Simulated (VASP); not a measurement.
Crystal: AlCo.

```xyz
2
Lattice="2.6288 0.0387 -0.0484 0.0387 3.0139 -0.0745 -0.0484 -0.0745 2.9130" Properties=species:S:1:pos:R:3 pbc="T T T"
Al   -0.0005    0.0048   -0.0072
Co    1.3101    1.4843    1.4022
```

| Item | Value |
| --- | --- |
| Program | VASP 6.6.1 |
| Task | relaxation of cell and atoms |
| Functional | PBE |
| Potentials or basis | VASP PAW PBE potentials, release 64 (Al, Co) |
| Cutoff | 600 eV |
| k mesh | 12 × 12 × 12 |
| Occupations | gaussian, width 0.15 eV |
| Spin | no spin polarisation |

At the start: pressure 3.8 GPa; volume 11.53 Å³/atom.

Task: Where does the relaxation end?

Result: Over 13 steps the energy falls by 93.2 meV/atom and the volume is 11.59 Å³/atom (+0.5 %); space group P-1 (No. 2, to 0.1 Å) before, Pm-3m (No. 221, to 0.1 Å).

The path:
```
step  energy change (eV)  largest force (eV/Å)  pressure (GPa)  volume (Å³)
   1              0.0000                0.1016            3.81        23.05
   2             -0.1619                0.0481           -4.82        23.90
   3             -0.1628                0.0445           -5.20        23.95
   4             -0.1775                0.0122            3.64        22.75
   5             -0.1817                0.0231            0.60        23.12
   6             -0.1855                0.0033            0.41        23.14
   7             -0.1862                0.0117            0.22        23.16
   8             -0.1862                0.0100            0.23        23.15
   9             -0.1864                0.0034           -0.21        23.22
  10             -0.1864                0.0047           -0.21        23.21
  11             -0.1864                0.0048           -0.16        23.21
  12             -0.1864                0.0045           -0.16        23.21
  13             -0.1865                0.0005            0.09        23.17
```

Final structure:
```
Al Co
1.0
     2.85142    0.00043    0.00028
    -0.00001    2.85094    0.00195
    -0.00078   -0.00092    2.85053
Al Co
1 1
Direct
  0.00000 0.99999 0.00001
  0.50000 0.50001 0.49999
```

Caveat: the run has no spin polarisation.

Run time: the PBE cell relaxation behind this (2 atoms in its input) took 19 min of wall time on one MPI rank of Intel Xeon Platinum 8259CL (Skylake/Cascade Lake). Command: `mpirun -np 1 vasp_std > vasp.out`. The host was shared with other jobs.
